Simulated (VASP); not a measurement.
# Al9H in VASP: further runs

Runs on Al9H. Level: PBE. Tasks: single point.

All numbers are computed with VASP 6.6.1; they aren't measurements. Logs are shortened: lines on timing, memory, paths and dates and some standing lists are left out, and cuts for length are marked.

### Step 1. The cell of the first run

The cell holds a slab with vacuum, 20 atoms: a = 5.709 Å, b = 9.808 Å, c = 22.790 Å, α = 90.00°, β = 90.00°, γ = 98.37°.

### Step 2. Single point, PBE

The input, INCAR:

```
PREC = Accurate
ENCUT = 520
EDIFF = 1E-6
ISMEAR = 0
SIGMA = 0.1
LREAL = Auto
LASPH = True
NELM = 60
ALGO = Normal
ISIF = 2
LWAVE = False
LCHARG = False
LDIPOL = True
IDIPOL = 3
DIPOL = 0.5 0.5 0.296
GGA = PE
NBANDS = 44
```

The input, KPOINTS:

```
regular mesh
0
Gamma
  5 3 1
```

The input, POSCAR:

```
Al9H
1.0
    5.7086446660      0.0000000000      0.0000000000
   -1.4271611665      9.7033329366      0.0000000000
    0.0000000000      0.0000000000     22.7902708839
Al H
18 2
Direct
    0.2662242802      0.0648971207      0.1755134908
    0.7662242802      0.0648971207      0.1755134908
    0.3354843969      0.3419375876      0.2192156219
    0.8354843969      0.3419375876      0.2192156219
    0.1493364202      0.5973456810      0.2279560482
    0.6493364202      0.5973456810      0.2279560482
    0.4631884436      0.8527537744      0.2366964744
    0.9631884436      0.8527537744      0.2366964744
    0.0319869115      0.1277383811      0.2808269846
    0.5319869115      0.1277383811      0.2808269846
    0.0997952748      0.4042696946      0.3301089530
    0.5997952748      0.4042696946      0.3301089530
    0.4144272444      0.6597110304      0.3369829646
    0.9144272444      0.6597110304      0.3369829646
    0.2263180843      0.9111292163      0.3449343063
    0.7263180843      0.9111292163      0.3449343063
    0.2962616061      0.1814597108      0.3857027821
    0.7962616061      0.1814597108      0.3857027821
    0.6062804321      0.3107420763      0.4194891291
    0.6062804321      0.5386236822      0.4194891291
```

Potentials or basis: VASP PAW PBE potentials, release 64 (Al, H).

Started as:

```bash
$ cat potpaw_PBE.64/Al/POTCAR potpaw_PBE.64/H/POTCAR > POTCAR
$ mpirun -np 1 vasp_std > vasp.out
```

OUTCAR:

```text
PREC = Accurate
   ENCUT = 520
   EDIFF = 1E-6
   ISMEAR = 0
   LREAL = Auto
   LASPH = True
   NELM = 60
   ISIF = 2
   GGA = PE

 ion  position               nearest neighbor table
   1  0.266  0.065  0.176-   2 2.85   2 2.85   9 2.86  10 2.86   3 2.87   7 2.87   8 2.87
   2  0.766  0.065  0.176-   1 2.85   1 2.85  10 2.86   9 2.86   4 2.87   8 2.87   7 2.87
   3  0.335  0.342  0.219-   4 2.85   4 2.85   1 2.87   6 2.87   5 2.87   9 2.89  10 2.89  12 2.96
                            11 2.97
   4  0.835  0.342  0.219-   3 2.85   3 2.85   2 2.87   5 2.87   6 2.87  10 2.89   9 2.89  11 2.96
                            12 2.97
   5  0.149  0.597  0.228-   6 2.85   6 2.85   8 2.87   4 2.87   7 2.87   3 2.87  13 2.93  14 2.93
                            11 2.99
   6  0.649  0.597  0.228-   5 2.85   5 2.85   7 2.87   3 2.87   8 2.87   4 2.87  14 2.93  13 2.93
                            12 2.99
   7  0.463  0.853  0.237-  10 2.85   8 2.85   8 2.85   6 2.87   5 2.87   1 2.87   2 2.87  16 2.90
                            15 2.91  13 2.96
   8  0.963  0.853  0.237-   9 2.85   7 2.85   7 2.85   5 2.87   6 2.87   2 2.87   1 2.87  15 2.90
                            16 2.91  14 2.96
   9  0.032  0.128  0.281-  18 2.83  17 2.83   8 2.85  10 2.85  10 2.85   1 2.86   2 2.86   3 2.89
                             4 2.89  11 2.91  15 2.93  16 2.93
  10  0.532  0.128  0.281-  17 2.83  18 2.83   7 2.85   9 2.85   9 2.85   2 2.86   1 2.86   4 2.89
                             3 2.89  12 2.91  16 2.93  15 2.93
  11  0.100  0.404  0.330-  12 2.85  12 2.85  14 2.86  13 2.87  18 2.88  17 2.89   9 2.91   4 2.96
                             3 2.97   5 2.99
  12  0.600  0.404  0.330-  11 2.85  11 2.85  13 2.86  14 2.87  17 2.88  18 2.89  10 2.91   3 2.96
                             4 2.97   6 2.99
  13  0.414  0.660  0.337-  16 2.83  15 2.83  14 2.85  14 2.85  12 2.86  11 2.87   5 2.93   6 2.93
                             7 2.96
  14  0.914  0.660  0.337-  15 2.83  16 2.83  13 2.85  13 2.85  11 2.86  12 2.87   6 2.93   5 2.93
                             8 2.96
  15  0.226  0.911  0.345-  17 2.78  14 2.83  13 2.83  16 2.85  16 2.85   8 2.90   7 2.91   9 2.93
                            10 2.93
  16  0.726  0.911  0.345-  18 2.78  13 2.83  14 2.83  15 2.85  15 2.85   7 2.90   8 2.91  10 2.93
                             9 2.93
  17  0.296  0.181  0.386-  15 2.78  10 2.83   9 2.83  18 2.85  18 2.85  12 2.88  11 2.89
  18  0.796  0.181  0.386-  19 1.94  16 2.78   9 2.83  10 2.83  17 2.85  17 2.85  11 2.88  12 2.89

  19  0.606  0.311  0.419-  18 1.94
  20  0.606  0.539  0.419-

  LATTYP: Found a simple monoclinic cell.
 ALAT       =     5.7086446660
 B/A-ratio  =     3.9922384764
 C/A-ratio  =     1.7180478088
 COS(beta)  =    -0.1455139949

  Lattice vectors:

 A1 = (   5.7086446660,   0.0000000000,   0.0000000000)
 A2 = (   0.0000000000,   0.0000000000, -22.7902708839)
[... 164 lines left out ...]
   IALGO  =     38    algorithm
   IMIX   =      4    mixing-type and parameters
     AMIX     =   0.40;   BMIX     =  1.00
     AMIX_MAG =   1.60;   BMIX_MAG =  1.00
  volume/ion in A,a.u.               =      63.12       425.96
  Fermi-wavevector in a.u.,A,eV,Ry     =   0.579522  1.095137  4.569454  0.335845
  Thomas-Fermi vector in A             =   1.623262
   LORBIT       =      0    0 simple, 1 ext, 2 COOP (PROOUT), +10 PAW based schemes
   GGA     = PE    functional components
   LHFCALC =     F    Hartree Fock is set to
   AEXX    =    0.0000 exact exchange contribution
   IVDW    =     0    specifies the selected vdW correction
   LEPSILON=     F    determine dielectric tensor
   LRPA    =     F    only Hartree local field effects (RPA)
 non-spin polarized calculation
 Gauss-broadening in eV      SIGMA  =   0.10
  energy-cutoff  :      520.00
  volume of cell :     1262.42
 maximum number of plane-waves:     34026
   NGX = 21   NGY = 37   NGZ = 85

 dipolmoment           0.000000      0.000000     -0.159099 electrons x Angstroem

 number of electron      56.0000000 magnetization

 dipolmoment           0.000000      0.000000      0.094459 electrons x Angstroem

 Free energy of the ion-electron system (eV)
  ---------------------------------------------------
  ext. energy  EPLUGINS =         0.00000000
  ---------------------------------------------------
  free energy    TOTEN  =       -66.15257680 eV

  energy without entropy =      -66.10061986  energy(sigma->0) =      -66.12659833

 E-fermi :  -1.3551     XC(G=0):  -3.3637

 val. band max:       -1.4035082995   @ k =   0.0000   0.3333   0.0000
 cond. band min:      -1.3437393455   @ k =  -0.4000   0.3333   0.0000
 fundamental gap:      0.0597689541
 Fermi energy:        -1.3551160559

 k-point     1 :       0.0000    0.0000    0.0000
  band No.  band energies     occupation
      1     -11.4236      2.00000
      2      -9.9071      2.00000
      3      -9.8038      2.00000
      4      -9.2698      2.00000
      5      -7.6842      2.00000
      6      -7.4087      2.00000
[... 333 lines left out ...]
     39       0.8445      0.00000
     40       0.9342      0.00000
 [bands above 40 left out]

------------------------ aborting loop because EDIFF is reached ----------------------------------------

 vacuum level on the upper side and lower side of the slab       (xc-potential included)         0.067        -0.215

  FORCE on cell =-STRESS in cart. coord.  units (eV):
  Direction    XX          YY          ZZ          XY          YZ          ZX
  --------------------------------------------------------------------------------------
  -------------------------------------------------------------------------------------
  Total      -13.0530623    -13.6949972     -2.8119459      1.0731687     -1.4696434      0.0098370
  in kB      -16.5660727    -17.3807735     -3.5687334      1.3619938     -1.8651730      0.0124845
  external PRESSURE =     -12.5051932 kB  Pullay stress =       0.0000000 kB

 VOLUME and BASIS-vectors are now :
 -----------------------------------------------------------------------------
  energy-cutoff  :      520.00
  volume of cell :     1262.42
      direct lattice vectors                 reciprocal lattice vectors
     5.708644666  0.000000000  0.000000000     0.175172928  0.025764343  0.000000000
    -1.427161166  9.703332937  0.000000000     0.000000000  0.103057373  0.000000000
     0.000000000  0.000000000 22.790270884     0.000000000  0.000000000  0.043878373

 POSITION                                       TOTAL-FORCE (eV/Angst)
 -----------------------------------------------------------------------------------
      1.42716      0.62972      4.00000        -0.176239      0.088995     -0.005301
      4.28148      0.62972      4.00000         0.189185      0.254605     -0.003150
      1.42716      3.31793      4.99598        -0.154544      0.020103     -0.028245
      4.28148      3.31793      4.99598         0.151282      0.008740     -0.116676
     -0.00000      5.79624      5.19518        -0.021333     -0.074652     -0.036587
      2.85432      5.79624      5.19518         0.026309     -0.111829      0.252726
[... 12 lines left out ...]
      3.01756      3.01523      9.56027         0.097580     -0.647430     -0.428561
      2.69234      5.22644      9.56027        -0.053253      0.064102     -1.316525
 -----------------------------------------------------------------------------------
    total drift:                               -0.005518     -0.031473     -0.004150

  FREE ENERGIE OF THE ION-ELECTRON SYSTEM (eV)
  ---------------------------------------------------
  free  energy   TOTEN  =       -66.1525767962 eV

  energy  without entropy=      -66.1006198555  energy(sigma->0) =      -66.12659833

 vacuum level on the upper side and lower side of the slab         3.126         2.821
```

Run time: 37 min. Hardware: 1 thread of Intel Xeon 8259CL, shared host; peak memory 1.2 GiB.

Results:

* Free energy: -66.1526 eV
* Largest force: 1.319 eV/Å
* Band gap on the k mesh: zero (bands 28 and 29 overlap by 0.49 eV)

Forces in eV/Å, atoms in the order of the input:
```
Al  -0.176  0.089 -0.005
Al   0.189  0.255 -0.003
Al  -0.155  0.020 -0.028
Al   0.151  0.009 -0.117
Al  -0.021 -0.075 -0.037
Al   0.026 -0.112  0.253
Al  -0.125 -0.020 -0.068
Al   0.077 -0.051 -0.165
Al  -0.004 -0.057 -0.112
Al  -0.015  0.138  0.238
Al   0.015 -0.086 -0.123
Al   0.009  0.289  0.737
Al   0.139 -0.166  0.516
Al  -0.036 -0.074  0.262
Al  -0.018 -0.028 -0.020
Al   0.029  0.001  0.096
Al  -0.114  0.155  0.098
Al  -0.016  0.296  0.224
H    0.098 -0.647 -0.429
H   -0.053  0.064 -1.317
```

### Step 3. Single point, PBE

The input, INCAR:

```
PREC = Accurate
ENCUT = 520
EDIFF = 1E-7
ISMEAR = 0
SIGMA = 0.1
LREAL = Auto
LASPH = T
NELM = 80
ALGO = Normal
ISIF = 2
LWAVE = F
LCHARG = F
LDIPOL = T
IDIPOL = 3
DIPOL = 0.5 0.5 0.299
GGA = PE
NBANDS = 44
```

The input, KPOINTS:

```
Automatic mesh
0
Gamma
  5 3 1
```

Changes to POSCAR since step 2:

```diff
@@ -26,3 +26,3 @@
     0.7962616061      0.1814597108      0.3857027821
-    0.6062804321      0.3107420763      0.4194891291
-    0.6062804321      0.5386236822      0.4194891291
+    0.6062804321      0.3107420763      0.4475712876
+    0.6062804321      0.5386236822      0.4475712876
```

Potentials or basis: VASP PAW PBE potentials, release 64 (Al, H).

Started as:

```bash
$ cat potpaw_PBE.64/Al/POTCAR potpaw_PBE.64/H/POTCAR > POTCAR
$ mpirun -np 1 vasp_std > vasp.out
```

OUTCAR:

```text
PREC = Accurate
   ENCUT = 520
   EDIFF = 1E-7
   ISMEAR = 0
   LREAL = Auto
   LASPH = T
   NELM = 80
   ISIF = 2
   GGA = PE

 ion  position               nearest neighbor table
   1  0.266  0.065  0.176-   2 2.85   2 2.85   9 2.86  10 2.86   3 2.87   7 2.87   8 2.87
   2  0.766  0.065  0.176-   1 2.85   1 2.85  10 2.86   9 2.86   4 2.87   8 2.87   7 2.87
   3  0.335  0.342  0.219-   4 2.85   4 2.85   1 2.87   6 2.87   5 2.87   9 2.89  10 2.89  12 2.96
                            11 2.97
   4  0.835  0.342  0.219-   3 2.85   3 2.85   2 2.87   5 2.87   6 2.87  10 2.89   9 2.89  11 2.96
                            12 2.97
   5  0.149  0.597  0.228-   6 2.85   6 2.85   8 2.87   4 2.87   7 2.87   3 2.87  13 2.93  14 2.93
                            11 2.99
   6  0.649  0.597  0.228-   5 2.85   5 2.85   7 2.87   3 2.87   8 2.87   4 2.87  14 2.93  13 2.93
                            12 2.99
   7  0.463  0.853  0.237-  10 2.85   8 2.85   8 2.85   6 2.87   5 2.87   1 2.87   2 2.87  16 2.90
                            15 2.91  13 2.96
   8  0.963  0.853  0.237-   9 2.85   7 2.85   7 2.85   5 2.87   6 2.87   2 2.87   1 2.87  15 2.90
                            16 2.91  14 2.96
   9  0.032  0.128  0.281-  18 2.83  17 2.83   8 2.85  10 2.85  10 2.85   1 2.86   2 2.86   3 2.89
                             4 2.89  11 2.91  15 2.93  16 2.93
  10  0.532  0.128  0.281-  17 2.83  18 2.83   7 2.85   9 2.85   9 2.85   2 2.86   1 2.86   4 2.89
                             3 2.89  12 2.91  16 2.93  15 2.93
  11  0.100  0.404  0.330-  12 2.85  12 2.85  14 2.86  13 2.87  18 2.88  17 2.89   9 2.91   4 2.96
                             3 2.97   5 2.99
  12  0.600  0.404  0.330-  11 2.85  11 2.85  13 2.86  14 2.87  17 2.88  18 2.89  10 2.91   3 2.96
                             4 2.97   6 2.99
  13  0.414  0.660  0.337-  16 2.83  15 2.83  14 2.85  14 2.85  12 2.86  11 2.87   5 2.93   6 2.93
                             7 2.96
  14  0.914  0.660  0.337-  15 2.83  16 2.83  13 2.85  13 2.85  11 2.86  12 2.87   6 2.93   5 2.93
                             8 2.96
  15  0.226  0.911  0.345-  17 2.78  14 2.83  13 2.83  16 2.85  16 2.85   8 2.90   7 2.91   9 2.93
                            10 2.93
  16  0.726  0.911  0.345-  18 2.78  13 2.83  14 2.83  15 2.85  15 2.85   7 2.90   8 2.91  10 2.93
                             9 2.93
  17  0.296  0.181  0.386-  15 2.78  10 2.83   9 2.83  18 2.85  18 2.85  12 2.88  11 2.89
  18  0.796  0.181  0.386-  16 2.78   9 2.83  10 2.83  17 2.85  17 2.85  11 2.88  12 2.89
  19  0.606  0.311  0.448-
  20  0.606  0.539  0.448-

  LATTYP: Found a simple monoclinic cell.
 ALAT       =     5.7086446660
 B/A-ratio  =     3.9922384764
 C/A-ratio  =     1.7180478088
 COS(beta)  =    -0.1455139949

  Lattice vectors:

 A1 = (   5.7086446660,   0.0000000000,   0.0000000000)
 A2 = (   0.0000000000,   0.0000000000, -22.7902708839)
 A3 = (  -1.4271611665,   9.7033329366,   0.0000000000)

Analysis of symmetry for initial positions (statically):
=====================================================================
 Subroutine PRICEL returns:
 Original cell was already a primitive cell.

 Routine SETGRP: Setting up the symmetry group for a
 simple monoclinic supercell.

 Subroutine GETGRP returns: Found  1 space group operations
 (whereof  1 operations were pure point group operations)
 out of a pool of  4 trial point group operations.

The static configuration has the point symmetry C_1 .

Analysis of symmetry for dynamics (positions and initial velocities):
=====================================================================
 Subroutine PRICEL returns:
 Original cell was already a primitive cell.

 Routine SETGRP: Setting up the symmetry group for a
[... 116 lines left out ...]
   PREC   = accura    normal or accurate (medium, high low for compatibility)
   ISTART =      0    job   : 0-new  1-cont  2-samecut
   ICHARG =      2    charge: 1-file 2-atom 10-const
   ISPIN  =      1    spin polarized calculation?
   LNONCOLLINEAR =      F non collinear calculations
   LSORBIT =      F    spin-orbit coupling
   LASPH  =      T    aspherical Exc in radial PAW
   ENCUT  =  520.0 eV  38.22 Ry    6.18 a.u.  10.61 18.24 42.37*2*pi/ulx,y,z
   NELM   =     80;   NELMIN=  2; NELMDL= -5     # of ELM steps
   EDIFF  = 0.1E-06   stopping-criterion for ELM
   LREAL  =      T    real-space projection
   EDIFFG = 0.1E-05   stopping-criterion for IOM
   NSW    =      0    number of steps for IOM
   IBRION =     -1    ionic relax: 0-MD 1-quasi-New 2-CG
   NFREE  =      0    steps in history (QN), initial steepest desc. (CG)
   ISIF   =      2    stress and relaxation
   ISYM   =      2    0-nonsym 1-usesym 2-fastsym
   POTIM  = 0.5000    time-step for ionic-motion
   TEBEG  =    0.0;   TEEND  =   0.0 temperature during run
   PSTRESS=    0.0 pullay stress
   NELECT =      56.0000    total number of electrons
   NUPDOWN=      -1.0000    fix difference up-down
   EMIN   =  10.00;   EMAX   =-10.00  energy-range for DOS
   EFERMI =   0.00;   METHOD = LEGACY
   ISMEAR =     0;   SIGMA  =   0.10  broadening in eV -4-tet -1-fermi 0-gaus
   EFERMI_NEDOS =   21; number of points for ismear=-14 and -15
   IALGO  =     38    algorithm
   IMIX   =      4    mixing-type and parameters
     AMIX     =   0.40;   BMIX     =  1.00
     AMIX_MAG =   1.60;   BMIX_MAG =  1.00
  volume/ion in A,a.u.               =      63.12       425.96
  Fermi-wavevector in a.u.,A,eV,Ry     =   0.579522  1.095137  4.569454  0.335845
  Thomas-Fermi vector in A             =   1.623262
   LORBIT       =      0    0 simple, 1 ext, 2 COOP (PROOUT), +10 PAW based schemes
   GGA     = PE    functional components
   LHFCALC =     F    Hartree Fock is set to
   AEXX    =    0.0000 exact exchange contribution
   IVDW    =     0    specifies the selected vdW correction
   LEPSILON=     F    determine dielectric tensor
   LRPA    =     F    only Hartree local field effects (RPA)
 non-spin polarized calculation
 Gauss-broadening in eV      SIGMA  =   0.10
  energy-cutoff  :      520.00
  volume of cell :     1262.42
 maximum number of plane-waves:     34026
   NGX = 21   NGY = 37   NGZ = 85

 dipolmoment           0.000000      0.000000     -0.142276 electrons x Angstroem

 number of electron      56.0000000 magnetization

 dipolmoment           0.000000      0.000000      0.252708 electrons x Angstroem

 Free energy of the ion-electron system (eV)
  ---------------------------------------------------
  ext. energy  EPLUGINS =         0.00000000
  ---------------------------------------------------
  free energy    TOTEN  =       -64.96035441 eV

  energy without entropy =      -64.90112205  energy(sigma->0) =      -64.93073823

 E-fermi :  -1.5360     XC(G=0):  -3.4061

 val. band max:       -1.5653733816   @ k =   0.0000   0.3333   0.0000
 cond. band min:      -1.5182395434   @ k =   0.2000   0.3333   0.0000
 fundamental gap:      0.0471338382
 Fermi energy:        -1.5360293788

 k-point     1 :       0.0000    0.0000    0.0000
  band No.  band energies     occupation
      1     -11.5885      2.00000
      2     -10.0627      2.00000
      3      -9.9400      2.00000
      4      -9.3257      2.00000
      5      -7.5279      2.00000
      6      -7.4950      2.00000
[... 333 lines left out ...]
     39       0.6599      0.00000
     40       0.7672      0.00000
 [bands above 40 left out]

------------------------ aborting loop because EDIFF is reached ----------------------------------------

 vacuum level on the upper side and lower side of the slab       (xc-potential included)         0.357        -0.447

  FORCE on cell =-STRESS in cart. coord.  units (eV):
  Direction    XX          YY          ZZ          XY          YZ          ZX
  --------------------------------------------------------------------------------------
  -------------------------------------------------------------------------------------
  Total      -13.5741184    -15.1056931     -3.0477434      0.9151467     -1.7617036      0.2063578
  in kB      -17.2273621    -19.1711342     -3.8679919      1.1614429     -2.2358363      0.2618955
  external PRESSURE =     -13.4221627 kB  Pullay stress =       0.0000000 kB

 VOLUME and BASIS-vectors are now :
 -----------------------------------------------------------------------------
  energy-cutoff  :      520.00
  volume of cell :     1262.42
      direct lattice vectors                 reciprocal lattice vectors
     5.708644666  0.000000000  0.000000000     0.175172928  0.025764343  0.000000000
    -1.427161166  9.703332937  0.000000000     0.000000000  0.103057373  0.000000000
     0.000000000  0.000000000 22.790270884     0.000000000  0.000000000  0.043878373

 POSITION                                       TOTAL-FORCE (eV/Angst)
 -----------------------------------------------------------------------------------
      1.42716      0.62972      4.00000        -0.226626      0.125603     -0.040576
      4.28148      0.62972      4.00000         0.236265      0.216933     -0.025069
      1.42716      3.31793      4.99598         0.007346     -0.007284     -0.003820
      4.28148      3.31793      4.99598        -0.000037     -0.015346     -0.058103
     -0.00000      5.79624      5.19518        -0.019271     -0.064723      0.029078
      2.85432      5.79624      5.19518         0.017215     -0.148302      0.117618
[... 12 lines left out ...]
      3.01756      3.01523     10.20027         0.092983     -0.430307     -0.954665
      2.69234      5.22644     10.20027         0.047864     -0.375252     -0.837151
 -----------------------------------------------------------------------------------
    total drift:                               -0.005566     -0.031539     -0.004330

  FREE ENERGIE OF THE ION-ELECTRON SYSTEM (eV)
  ---------------------------------------------------
  free  energy   TOTEN  =       -64.9603544063 eV

  energy  without entropy=      -64.9011220550  energy(sigma->0) =      -64.93073823

 vacuum level on the upper side and lower side of the slab         3.469         2.646
```

Wall time 39 min (1 thread of Intel Xeon 8259CL, shared host); peak memory 1.2 GiB.

What came out:

* Free energy: -64.9604 eV
* Largest force: 1.051 eV/Å
* Band gap on the k mesh: zero (bands 28 and 29 overlap by 0.64 eV)

Forces on the atoms (eV/Å):
```
Al  -0.227  0.126 -0.041
Al   0.236  0.217 -0.025
Al   0.007 -0.007 -0.004
Al   0.000 -0.015 -0.058
Al  -0.019 -0.065  0.029
Al   0.017 -0.148  0.118
Al  -0.073 -0.045 -0.086
Al   0.042 -0.044 -0.139
Al   0.021 -0.056 -0.132
Al  -0.038  0.158  0.182
Al   0.026 -0.088 -0.004
Al  -0.014  0.094  0.302
Al   0.071 -0.121  0.378
Al  -0.043 -0.064  0.219
Al  -0.011  0.033  0.012
Al   0.027  0.047  0.087
Al   0.044  0.284  0.324
Al  -0.208  0.501  0.629
H    0.093 -0.430 -0.955
H    0.048 -0.375 -0.837
```

The gap in the log of VASP goes by the Fermi energy; the results here count the filled bands.